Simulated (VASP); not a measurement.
# C: relaxation of cell and atoms with BLYP

Crystal: C.

```
C
1.0
     3.34383    0.00000    0.00000
    -1.67191    2.89584    0.00000
     0.00000    0.00000    2.04977
C
3
Direct
  0.00000 0.00000 0.00000
  0.33333 0.66667 0.50000
  0.66667 0.33333 0.50000
```

```
Program                : VASP 6.6.1
Task                   : relaxation of cell and atoms
Functional             : BLYP
Potentials or basis    : VASP PAW PBE potentials, release 64 (C_h)
Cutoff                 : 1300 eV
k mesh                 : 11 × 11 × 15
Occupations            : fermi-dirac, width 0.1 eV
Spin                   : no spin polarisation
Dipole correction      : no
Further INCAR settings : ALGO = Normal; EDIFF = 1e-07; IBRION = 2; EDIFFG = -0.01; NSW = 80; ISIF = 3
```

| Property | Result |
| --- | --- |
| Relaxed volume | 10.60 Å³/atom |
| Relaxed cell | a = 5.357 Å, b = 5.357 Å, c = 1.280 Å, α = 90.00°, β = 90.00°, γ = 120.00° |
| Space group after relaxing (to 0.1 Å) | P6/mmm (No. 191) |
| Energy gained by relaxing | 3464.7 meV/atom |
| Ionic steps | 19 |
| Pressure after relaxing | 0.0 GPa |
| Band gap on the k mesh | zero (bands 6 and 7 overlap by 15.52 eV) |

Stress tensor (GPa, compression positive):
```
-0.06  0.00  0.00
 0.00 -0.06  0.00
 0.00  0.00  0.05
```

Step by step:
```csv
step,energy change (eV),largest force (eV/Å),pressure (GPa),volume (Å³)
1,0.0000,0.0000,18.30,19.85
2,-0.1945,0.0000,-0.08,22.09
3,-0.2114,0.0000,-6.65,23.23
4,-0.4293,0.0000,-12.22,23.84
5,-1.9169,0.0000,-22.99,24.94
6,-1.3907,0.0000,249.90,22.78
7,-2.8327,0.0000,-29.28,25.02
8,-9.2557,0.0000,3.19,24.53
9,-8.8704,0.0000,88.22,23.83
10,-9.6868,0.0000,38.04,24.22
11,-9.6183,0.0000,48.85,24.13
12,-9.9314,0.0000,3.64,26.48
13,-9.9433,0.0000,10.29,26.06
14,-10.1352,0.0000,7.20,27.28
15,-10.3833,0.0000,1.57,30.78
16,-10.3939,0.0000,0.59,31.64
17,-10.3941,0.0000,0.45,31.76
18,-10.3939,0.0000,-0.76,31.87
19,-10.3942,0.0000,-0.02,31.80
```

Final structure:
```
C
1.0
     5.35674    0.00000    0.00000
    -2.67837    4.63907    0.00000
     0.00000    0.00000    1.27968
C
3
Direct
  0.00000 0.00000 0.00000
  0.33333 0.66667 0.50000
  0.66667 0.33333 0.50000
```

Levels at points of the mesh, in eV from the Fermi level:
| k point | band 3 | band 4 | band 5 | band 6 | band 7 | band 8 | band 9 | band 10 |
| --- | --- | --- | --- | --- | --- | --- | --- | --- |
| (0.00, 0.00, 0.00) | -15.70 | -5.90 | -5.90 | -5.89 | -5.89 | -3.46 | -3.46 | 6.94 |

It took 9 min on 1 thread of Intel(R) Xeon(R) Platinum 8488C (Sapphire Rapids), on a shared host, peak memory 0.24 GiB.

Caveat: the volume moved by over 15 % at a fixed basis, so the end points are rough; the PAW data sets were made with another functional, which shifts forces and pressure a little.
